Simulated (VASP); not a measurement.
# Te2Mo in VASP: single point with PBE+D3(BJ)+U

Aim: the single point of Te2Mo with PBE+D3(BJ)+U.

Program: VASP 6.6.1. These are calculated values, not measurements. Logs are shortened: lines on timing, memory, paths and dates and some standing lists are left out, and cuts for length are marked.

### Step 1. The cell of the first run

The typed cell holds 12 atoms: a = 3.497 Å, b = 3.497 Å, c = 27.409 Å, α = 90.00°, β = 90.00°, γ = 120.00°.

### Step 2. Single point, PBE+D3(BJ)+U

File INCAR:

```
PREC = Accurate
ENCUT = 500
EDIFF = 1E-6
ISMEAR = 0
SIGMA = 0.02
LREAL = F
LASPH = T
NELM = 200
ALGO = Normal
ISIF = 2
LWAVE = F
LCHARG = T
LMAXMIX = 4
LDAU = T
LDAUTYPE = 2
LDAUL = -1 2
LDAUU = 0 6
LDAUJ = 0 0
LDAUPRINT = 1
GGA = PE
IVDW = 12
LELF = T
LVHAR = T
NBANDS = 64
GGA_COMPAT = F
```

File KPOINTS:

```
regular mesh
0
Gamma
  12 12 1
```

File POSCAR:

```
Te2Mo
1.0
    3.4966938702      0.0000000000      0.0000000000
   -1.7483469351      3.0282257209      0.0000000000
    0.0000000000      0.0000000000     27.4090622561
Te Mo
8 4
Direct
    0.3333333333      0.6666666667      0.8086925429
    0.3333333333      0.6666666667      0.3087048395
    0.6666666667      0.3333333333      0.5587004701
    0.6666666667      0.3333333333      0.0587124835
    0.6666666667      0.3333333333      0.6912951605
    0.6666666667      0.3333333333      0.1913074571
    0.3333333333      0.6666666667      0.9412875165
    0.3333333333      0.6666666667      0.4412995299
    0.3333333333      0.6666666667      0.6249978583
    0.3333333333      0.6666666667      0.1250100879
    0.6666666667      0.3333333333      0.8749899121
    0.6666666667      0.3333333333      0.3750021417
```

Potentials or basis: VASP PAW PBE potentials, release 64 (Te, Mo_sv).

Started as:

```console
> cat potpaw_PBE.64/Te/POTCAR potpaw_PBE.64/Mo_sv/POTCAR > POTCAR
> mpirun -np 1 vasp_std > vasp.out
```

OUTCAR:

```text
PREC = Accurate
   ENCUT = 500
   EDIFF = 1E-6
   ISMEAR = 0
   LREAL = F
   LASPH = T
   NELM = 200
   ISIF = 2
   GGA = PE
   IVDW = 12
 IVDW          = 12

 ion  position               nearest neighbor table
   1  0.333  0.667  0.809-  11 2.72  11 2.72  11 2.72   7 3.63
   2  0.333  0.667  0.309-  12 2.72  12 2.72  12 2.72   8 3.63
   3  0.667  0.333  0.559-   9 2.72   9 2.72   9 2.72   5 3.63
   4  0.667  0.333  0.059-  10 2.72  10 2.72  10 2.72   6 3.63
   5  0.667  0.333  0.691-   9 2.72   9 2.72   9 2.72   3 3.63
   6  0.667  0.333  0.191-  10 2.72  10 2.72  10 2.72   4 3.63
   7  0.333  0.667  0.941-  11 2.72  11 2.72  11 2.72   1 3.63
   8  0.333  0.667  0.441-  12 2.72  12 2.72  12 2.72   2 3.63
   9  0.333  0.667  0.625-   5 2.72   5 2.72   5 2.72   3 2.72   3 2.72   3 2.72
  10  0.333  0.667  0.125-   6 2.72   6 2.72   6 2.72   4 2.72   4 2.72   4 2.72
  11  0.667  0.333  0.875-   1 2.72   1 2.72   1 2.72   7 2.72   7 2.72   7 2.72
  12  0.667  0.333  0.375-   2 2.72   2 2.72   2 2.72   8 2.72   8 2.72   8 2.72

  LATTYP: Found a hexagonal cell.
 ALAT       =     3.4966938702
 C/A-ratio  =     7.8385650199

  Lattice vectors:

 A1 = (   3.4966938702,   0.0000000000,   0.0000000000)
 A2 = (  -1.7483469351,   3.0282257209,   0.0000000000)
 A3 = (   0.0000000000,   0.0000000000,  27.4090622561)

Analysis of symmetry for initial positions (statically):
=====================================================================
 Subroutine PRICEL returns:
 Original cell was already a primitive cell.

 Routine SETGRP: Setting up the symmetry group for a
 hexagonal supercell.

 Subroutine GETGRP returns: Found 12 space group operations
 (whereof 12 operations were pure point group operations)
 out of a pool of 24 trial point group operations.

The static configuration has the point symmetry D_3d.

Analysis of symmetry for dynamics (positions and initial velocities):
=====================================================================
 Subroutine PRICEL returns:
 Original cell was already a primitive cell.

 Routine SETGRP: Setting up the symmetry group for a
 hexagonal supercell.

 Subroutine GETGRP returns: Found 12 space group operations
 (whereof 12 operations were pure point group operations)
 out of a pool of 24 trial point group operations.

The dynamic configuration has the point symmetry D_3d.

 Subroutine INISYM returns: Found 12 space group operations
 (whereof 12 operations are pure point group operations),
 and found     1 'primitive' translations

----------------------------------------------------------------------------------------

                                     Primitive cell

  volume of cell :     290.2285

  direct lattice vectors                    reciprocal lattice vectors
     3.496693870  0.000000000  0.000000000     0.285984429  0.165113187  0.000000000
    -1.748346935  3.028225721  0.000000000     0.000000000  0.330226374  0.000000000
     0.000000000  0.000000000 27.409062256     0.000000000  0.000000000  0.036484284

  length of vectors
     3.496693870  3.496693870 27.409062256     0.330226374  0.330226374  0.036484284

  position of ions in fractional coordinates (direct lattice)
     0.333333333  0.666666667  0.808692543
     0.333333333  0.666666667  0.308704840
     0.666666667  0.333333333  0.558700470
     0.666666667  0.333333333  0.058712484
     0.666666667  0.333333333  0.691295160
     0.666666667  0.333333333  0.191307457
     0.333333333  0.666666667  0.941287516
     0.333333333  0.666666667  0.441299530
     0.333333333  0.666666667  0.624997858
[... 67 lines left out ...]
   number of dos      NEDOS =    301   number of ions     NIONS =     12
   total plane-waves  NPLWV = 156800
   dimension x,y,z NGX =    28 NGY =   28 NGZ =  200
   dimension x,y,z NGXF=    56 NGYF=   56 NGZF=  400
   ions per type =               8   4
   NGX,Y,Z   is equivalent  to a cutoff of  13.31, 13.31, 12.13 a.u.
   NGXF,Y,Z  is equivalent  to a cutoff of  26.62, 26.62, 24.26 a.u.
 SYSTEM =  unknown system
   PREC   = accura    normal or accurate (medium, high low for compatibility)
   ISTART =      0    job   : 0-new  1-cont  2-samecut
   ICHARG =      2    charge: 1-file 2-atom 10-const
   ISPIN  =      1    spin polarized calculation?
   LNONCOLLINEAR =      F non collinear calculations
   LSORBIT =      F    spin-orbit coupling
   LASPH  =      T    aspherical Exc in radial PAW
   ENCUT  =  500.0 eV  36.75 Ry    6.06 a.u.   6.38  6.38 49.97*2*pi/ulx,y,z
   NELM   =    200;   NELMIN=  2; NELMDL= -5     # of ELM steps
   EDIFF  = 0.1E-05   stopping-criterion for ELM
   LREAL  =      F    real-space projection
[... 7 lines left out ...]
   TEBEG  =    0.0;   TEEND  =   0.0 temperature during run
   PSTRESS=    0.0 pullay stress
   NELECT =     104.0000    total number of electrons
   NUPDOWN=      -1.0000    fix difference up-down
   EMIN   =  10.00;   EMAX   =-10.00  energy-range for DOS
   EFERMI =   0.00;   METHOD = LEGACY
   ISMEAR =     0;   SIGMA  =   0.02  broadening in eV -4-tet -1-fermi 0-gaus
   EFERMI_NEDOS =   21; number of points for ismear=-14 and -15
   IALGO  =     38    algorithm
   IMIX   =      4    mixing-type and parameters
     AMIX     =   0.40;   BMIX     =  1.00
     AMIX_MAG =   1.60;   BMIX_MAG =  1.00
  volume/ion in A,a.u.               =      24.19       163.21
  Fermi-wavevector in a.u.,A,eV,Ry     =   1.162802  2.197378 18.396567  1.352110
  Thomas-Fermi vector in A             =   2.299359
   LORBIT       =      0    0 simple, 1 ext, 2 COOP (PROOUT), +10 PAW based schemes
 LDA+U is selected, type is set to LDAUTYPE =  2
   angular momentum for each species LDAUL =    -1    2
   U (eV)           for each species LDAUU =   0.0  6.0
   J (eV)           for each species LDAUJ =   0.0  0.0
   GGA     = PE    functional components
   LHFCALC =     F    Hartree Fock is set to
   AEXX    =    0.0000 exact exchange contribution
   IVDW    =    12    specifies the selected vdW correction
   LEPSILON=     F    determine dielectric tensor
   LRPA    =     F    only Hartree local field effects (RPA)
 non-spin polarized calculation
 Gauss-broadening in eV      SIGMA  =   0.02
  energy-cutoff  :      500.00
  volume of cell :      290.23
 maximum number of plane-waves:      7419
 NGX is ok and might be reduce to    28

atom =   9  type =  2  l = 2

 onsite density matrix

spin component  1
[... 116 lines left out ...]
  o =  0.3811  v =  0.0000  0.0000  1.0000 -0.0000 -0.0000  0.0000  0.0000  0.0000  0.0000  0.0000      0.0000  0.0000  0.0000  0.0000  0.0000  0.0000  0.0000  0.0000  0.0000  0.0000
  o =  0.3811  v =  0.0000  0.0000  0.0000  0.0000  0.0000  0.0000  0.0000  1.0000 -0.0000 -0.0000      0.0000  0.0000  0.0000  0.0000  0.0000  0.0000  0.0000  0.0000  0.0000  0.0000
  o =  0.3832  v =  0.0000  0.0000  0.0000  0.0000  0.0000  0.0638  0.0000 -0.0000 -0.0000 -0.9980      0.0000  0.0000  0.0000  0.0000  0.0000  0.0000  0.0000  0.0000  0.0000  0.0000
  o =  0.3832  v =  0.0638  0.0000 -0.0000 -0.0000 -0.9980  0.0000  0.0000  0.0000  0.0000  0.0000      0.0000  0.0000  0.0000  0.0000  0.0000  0.0000  0.0000  0.0000  0.0000  0.0000
  o =  0.3832  v =  0.9980 -0.0000  0.0000 -0.0000  0.0638  0.0000  0.0000  0.0000  0.0000  0.0000      0.0000  0.0000  0.0000  0.0000  0.0000  0.0000  0.0000  0.0000  0.0000  0.0000
  o =  0.3832  v =  0.0000  0.0000  0.0000  0.0000  0.0000  0.9980 -0.0000  0.0000 -0.0000  0.0638      0.0000  0.0000  0.0000  0.0000  0.0000  0.0000  0.0000  0.0000  0.0000  0.0000
  o =  0.4010  v = -0.0000  0.0000 -0.0000 -1.0000  0.0000  0.0000  0.0000  0.0000  0.0000  0.0000      0.0000  0.0000  0.0000  0.0000  0.0000  0.0000  0.0000  0.0000  0.0000  0.0000
  o =  0.4010  v =  0.0000  0.0000  0.0000  0.0000  0.0000 -0.0000  0.0000 -0.0000 -1.0000  0.0000      0.0000  0.0000  0.0000  0.0000  0.0000  0.0000  0.0000  0.0000  0.0000  0.0000
  o =  0.4010  v =  0.0000  0.0000  0.0000  0.0000  0.0000  0.0000  1.0000 -0.0000  0.0000  0.0000      0.0000  0.0000  0.0000  0.0000  0.0000  0.0000  0.0000  0.0000  0.0000  0.0000
  o =  0.4010  v =  0.0000  1.0000 -0.0000  0.0000  0.0000  0.0000  0.0000  0.0000  0.0000  0.0000      0.0000  0.0000  0.0000  0.0000  0.0000  0.0000  0.0000  0.0000  0.0000  0.0000

 number of electron     103.9999995 magnetization

 Free energy of the ion-electron system (eV)
  ---------------------------------------------------
  ext. energy  EPLUGINS =         0.00000000
  ---------------------------------------------------
  free energy    TOTEN  =       -43.08619342 eV

  energy without entropy =      -43.08619342  energy(sigma->0) =      -43.08619342

 E-fermi :   8.8986     XC(G=0): -10.6461

 val. band max:        8.8152096861   @ k =   0.0000   0.0000   0.0000
 cond. band min:       9.4464864216   @ k =   0.2500   0.1667   0.0000
 fundamental gap:      0.6312767355
 Fermi energy:         8.8986437730

 k-point     1 :       0.0000    0.0000    0.0000
  band No.  band energies     occupation
      1     -52.7585      2.00000
      2     -52.7585      2.00000
      3     -52.7584      2.00000
      4     -52.7584      2.00000
      5     -26.8965      2.00000
      6     -26.8965      2.00000
[... 1262 lines left out ...]
     63      11.1457      0.00000
     64      11.1457      0.00000

------------------------ aborting loop because EDIFF is reached ----------------------------------------

 Edisp (eV)   -6.64485

 E8    (eV) :    -3.0618

  FORCE on cell =-STRESS in cart. coord.  units (eV):
  Direction    XX          YY          ZZ          XY          YZ          ZX
  --------------------------------------------------------------------------------------
  -------------------------------------------------------------------------------------
  Total       3.41405     3.41405     5.00192     0.00000     0.00000     0.00000
  in kB      18.84691    18.84691    27.61261     0.00000     0.00000     0.00000
  external pressure =       21.77 kB  Pullay stress =        0.00 kB

 VOLUME and BASIS-vectors are now :
 -----------------------------------------------------------------------------
  energy-cutoff  :      500.00
  volume of cell :      290.23
      direct lattice vectors                 reciprocal lattice vectors
     3.496693870  0.000000000  0.000000000     0.285984429  0.165113187  0.000000000
    -1.748346935  3.028225721  0.000000000     0.000000000  0.330226374  0.000000000
     0.000000000  0.000000000 27.409062256     0.000000000  0.000000000  0.036484284

 POSITION                                       TOTAL-FORCE (eV/Angst)
 -----------------------------------------------------------------------------------
     -0.00000      2.01882     22.16550        -0.000000      0.000000     -0.338927
     -0.00000      2.01882      8.46131         0.000000      0.000000     -0.338946
      1.74835      1.00941     15.31346        -0.000000      0.000000     -0.338958
      1.74835      1.00941      1.60925        -0.000000      0.000000     -0.339266
      1.74835      1.00941     18.94775         0.000000     -0.000000      0.338946
      1.74835      1.00941      5.24356         0.000000      0.000000      0.338927
     -0.00000      2.01882     25.79981         0.000000      0.000000      0.339266
     -0.00000      2.01882     12.09561         0.000000     -0.000000      0.338958
     -0.00000      2.01882     17.13061         0.000000      0.000000     -0.000019
     -0.00000      2.01882      3.42641         0.000000      0.000000     -0.000210
      1.74835      1.00941     23.98265        -0.000000      0.000000      0.000210
      1.74835      1.00941     10.27846        -0.000000      0.000000      0.000019
 -----------------------------------------------------------------------------------
    total drift:                                0.000000      0.000000      0.000000

  FREE ENERGIE OF THE ION-ELECTRON SYSTEM (eV)
  ---------------------------------------------------
  free  energy   TOTEN  =       -49.7310394089 eV

  energy  without entropy=      -49.7310394089  energy(sigma->0) =      -49.73103941
```

Run time: 11 min. Hardware: 1 thread of Intel Xeon 6975P-C (Granite Rapids), shared host; peak memory 0.53 GiB.

What came out:

```yaml
Free_energy: -49.7310 eV
Pressure: 2.2 GPa
Largest_force: 0.339 eV/Å
Band_gap_on_the_k_mesh: 0.63 eV
Dispersion_energy_per_atom: -0.554 eV
```

Forces on the atoms (eV/Å):
```
Te   0.000  0.000 -0.339
Te   0.000  0.000 -0.339
Te   0.000  0.000 -0.339
Te   0.000  0.000 -0.339
Te   0.000  0.000  0.339
Te   0.000  0.000  0.339
Te   0.000  0.000  0.339
Te   0.000  0.000  0.339
Mo   0.000  0.000  0.000
Mo   0.000  0.000  0.000
Mo   0.000  0.000  0.000
Mo   0.000  0.000  0.000
```

Levels at points of the mesh, in eV from the valence-band top:
```csv
k point,band 50,band 51,band 52,band 53,band 54,band 55
"(0.00, 0.00, 0.00)",-0.08,-0.08,0.00,2.77,2.77,2.81
"(0.50, 0.00, 0.00)",-0.60,-0.60,-0.40,1.29,1.32,1.32
```

Eigenvalues of the final occupation matrices:
```csv
site,spin,trace,eigenvalues
site 9 d,1,1.95,0.38 0.38 0.38 0.40 0.40
site 9 d,2,1.95,0.38 0.38 0.38 0.40 0.40
site 10 d,1,1.95,0.38 0.38 0.38 0.40 0.40
site 10 d,2,1.95,0.38 0.38 0.38 0.40 0.40
site 11 d,1,1.95,0.38 0.38 0.38 0.40 0.40
site 11 d,2,1.95,0.38 0.38 0.38 0.40 0.40
site 12 d,1,1.95,0.38 0.38 0.38 0.40 0.40
site 12 d,2,1.95,0.38 0.38 0.38 0.40 0.40
```

Caveat: spin-orbit coupling is left out, which moves the levels of the heavy elements; the U is typed as a test and isn't derived for this compound. A k mesh can miss the band edges.
